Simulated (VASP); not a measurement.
# CaO (rocksalt type) (Fm-3m) in VASP: a series of runs, part 2 of 2

VASP 6.6.1. The steps go on from the part before.

## Step 4: Electric field gradients, PBE (14.93 Å³/atom)

This run uses another cell than the first one, of 14.93 Å³/atom.

File INCAR:

```
PREC = Accurate ; ENCUT = 520
EDIFF = 1E-8 ; ISMEAR = -1
SIGMA = 0.05 ; LREAL = False
LASPH = True ; NELM = 80
ALGO = Normal ; ISIF = 2
LWAVE = False ; LCHARG = False
GGA = PE ; LEFG = True
NBANDS = 15
```

File KPOINTS:

```
regular mesh
0
Gamma
  12 12 12
```

File POSCAR:

```
CaO
1.0
    0.0000000000      2.4626357528      2.4626357528
    2.4626357528      0.0000000000      2.4626357528
    2.4626357528      2.4626357528      0.0000000000
Ca O
1 1
Direct
    0.0000000000      0.0000000000      0.0000000000
    0.5000000000      0.5000000000      0.5000000000
```

Potentials or basis: VASP PAW PBE potentials, release 64 (Ca_sv, O).

Command:

```sh
cat potpaw_PBE.64/Ca_sv/POTCAR potpaw_PBE.64/O/POTCAR > POTCAR
mpirun -np 1 vasp_std > vasp.out
```

OUTCAR:

```text
PREC = Accurate
   ENCUT = 520
   EDIFF = 1E-8
   ISMEAR = -1
   LREAL = False
   LASPH = True
   NELM = 80
   ISIF = 2
   GGA = PE

 ion  position               nearest neighbor table
   1  0.000  0.000  0.000-   2 2.46   2 2.46   2 2.46   2 2.46   2 2.46   2 2.46
   2  0.500  0.500  0.500-   1 2.46   1 2.46   1 2.46   1 2.46   1 2.46   1 2.46

  LATTYP: Found a face centered cubic cell.
 ALAT       =     4.9252715056

  Lattice vectors:

 A1 = (   0.0000000000,   2.4626357528,   2.4626357528)
 A2 = (   2.4626357528,   0.0000000000,   2.4626357528)
 A3 = (   2.4626357528,   2.4626357528,   0.0000000000)

Analysis of symmetry for initial positions (statically):
=====================================================================
 Subroutine PRICEL returns:
 Original cell was already a primitive cell.

 Routine SETGRP: Setting up the symmetry group for a
 face centered cubic supercell.

[... 620 lines left out ...]
  volume of cell :       29.87
      direct lattice vectors                 reciprocal lattice vectors
     0.000000000  2.462635753  2.462635753    -0.203034492  0.203034492  0.203034492
     2.462635753  0.000000000  2.462635753     0.203034492 -0.203034492  0.203034492
     2.462635753  2.462635753  0.000000000     0.203034492  0.203034492 -0.203034492

 POSITION                                       TOTAL-FORCE (eV/Angst)
 -----------------------------------------------------------------------------------
      0.00000      0.00000      0.00000         0.000000     -0.000000     -0.000000
      2.46264      2.46264      2.46264        -0.000000      0.000000      0.000000
 -----------------------------------------------------------------------------------
    total drift:                                0.000000      0.000000      0.000000

  FREE ENERGIE OF THE ION-ELECTRON SYSTEM (eV)
  ---------------------------------------------------
  free  energy   TOTEN  =       -12.7822561733 eV

  energy  without entropy=      -12.7822561733  energy(sigma->0) =      -12.78225617

 Electric field gradients (V/A^2)
---------------------------------------------------------------------
 ion       V_xx      V_yy      V_zz      V_xy      V_xz      V_yz
---------------------------------------------------------------------
   1      -0.000    -0.000    -0.000    -0.000    -0.000    -0.000
   2      -0.000    -0.000    -0.000    -0.002    -0.002    -0.002
---------------------------------------------------------------------

 Electric field gradients after diagonalization (V/A^2)
 (convention: |V_zz| > |V_xx| > |V_yy|)
----------------------------------------------------------------------
 ion       V_xx      V_yy      V_zz     asymmetry (V_yy - V_xx)/ V_zz
----------------------------------------------------------------------
   1       0.000     0.000    -0.001       0.000
   2       0.002     0.002    -0.005       0.000
----------------------------------------------------------------------

           NMR quadrupolar parameters

 Cq : quadrupolar parameter    Cq=e*Q*V_zz/h
 eta: asymmetry parameters     (V_yy - V_xx)/ V_zz
 Q  : nuclear electric quadrupole moment in mb (millibarn)
----------------------------------------------------------------------
 ion       Cq(MHz)       eta       Q (mb)
----------------------------------------------------------------------
   1      -0.000       0.000       1.000
   2      -0.000       0.000       1.000
----------------------------------------------------------------------
```

OSZICAR:

```text
N       E                     dE             d eps       ncg     rms          rms(c)
DAV:   1     0.124327547765E+03    0.12433E+03   -0.84496E+03  2160   0.109E+03
DAV:   2    -0.913348965152E+01   -0.13346E+03   -0.12459E+03  2700   0.286E+02
DAV:   3    -0.143668785700E+02   -0.52334E+01   -0.51972E+01  2637   0.592E+01
DAV:   4    -0.144959215061E+02   -0.12904E+00   -0.12899E+00  3001   0.832E+00
DAV:   5    -0.144968167646E+02   -0.89526E-03   -0.89525E-03  2589   0.683E-01    0.857E+00
DAV:   6    -0.128782193063E+02    0.16186E+01   -0.54516E+00  2385   0.218E+01    0.383E+00
DAV:   7    -0.127856547583E+02    0.92565E-01   -0.44120E-01  2364   0.661E+00    0.183E+00
DAV:   8    -0.127826625688E+02    0.29922E-02   -0.79325E-02  2748   0.304E+00    0.401E-01
DAV:   9    -0.127815413941E+02    0.11212E-02   -0.41507E-03  2265   0.527E-01    0.115E-01
DAV:  10    -0.127822826806E+02   -0.74129E-03   -0.83414E-04  2608   0.252E-01    0.544E-02
DAV:  11    -0.127822555775E+02    0.27103E-04   -0.46619E-05  2697   0.840E-02    0.576E-03
DAV:  12    -0.127822560903E+02   -0.51279E-06   -0.92576E-06  2427   0.259E-02    0.527E-03
DAV:  13    -0.127822561378E+02   -0.47477E-07   -0.43390E-07  2761   0.794E-03    0.964E-04
DAV:  14    -0.127822561895E+02   -0.51708E-07   -0.81452E-08  3344   0.261E-03    0.213E-04
DAV:  15    -0.127822561753E+02    0.14147E-07   -0.28464E-09  1536   0.497E-04    0.170E-04
DAV:  16    -0.127822561733E+02    0.20091E-08   -0.12307E-09  1234   0.327E-04
   1 F= -.12782256E+02 E0= -.12782256E+02  d E =-.280125E-11
```

stdout:

```text
POSCAR found type information on POSCAR CaO
 POSCAR found :  2 types and       2 ions
 scaLAPACK will be used
 LDA part: xc-table for (Slater+PW92), standard interpolation
 POSCAR, INCAR and KPOINTS ok, starting setup
 FFT: planning ... GRIDC
 FFT: planning ... GRID_SOFT
 FFT: planning ... GRID
 WAVECAR not read
 entering main loop
ion   1

ion   2
```

Run time: 72 s. Hardware: 1 thread of Intel Xeon 8259CL, shared host; peak memory 0.18 GiB.

Results:

```
Free energy                             : -12.7823 eV
Pressure                                : -5.0 GPa
Band gap on the k mesh                  : 3.64 eV (least direct gap 4.03 eV)
Largest electric field gradient by atom : under 0.05 V/Å² on every atom
```

Levels at points of the mesh, in eV from the valence-band top:
| k point | band 4 | band 5 | band 6 | band 7 | band 8 | band 9 | band 10 | band 11 | band 12 | band 13 |
| --- | --- | --- | --- | --- | --- | --- | --- | --- | --- | --- |
| (0.00, 0.00, 0.00) | -18.76 | -15.39 | 0.00 | 0.00 | 0.00 | 4.14 | 6.04 | 6.04 | 6.04 | 7.42 |
| (0.50, 0.00, 0.00) | -18.80 | -14.47 | -2.47 | -1.07 | -1.07 | 6.71 | 7.95 | 7.96 | 7.96 | 9.82 |
| (0.50, 0.50, 0.00) | -18.93 | -15.16 | -1.32 | -0.38 | -0.38 | 3.64 | 7.51 | 8.48 | 9.04 | 9.04 |

Caveat: the cell stands under tension. A k mesh can miss the band edges.

## Step 5: The runs side by side

| cell | gap on the mesh (eV) | pressure (GPa) |
| --- | --- | --- |
| a = 3.416 Å, angles 60.0°, 2 atoms | 3.64 | 0.6 |
| a = 3.438 Å, angles 60.0°, 2 atoms | 3.64 | -1.5 |
| a = 3.483 Å, angles 60.0°, 2 atoms | 3.64 | -5.0 |

Alike in all rows: task electric field gradients; level PBE; potentials or basis VASP PAW PBE potentials, release 64 (Ca_sv, O); no spin polarisation; k mesh 12 × 12 × 12; cutoff (eV) 520; smearing fermi-dirac 0.05 eV.

Caveats: the cell stands under tension (at least some runs).

Absolute energies hang on the potentials; compare differences alone.
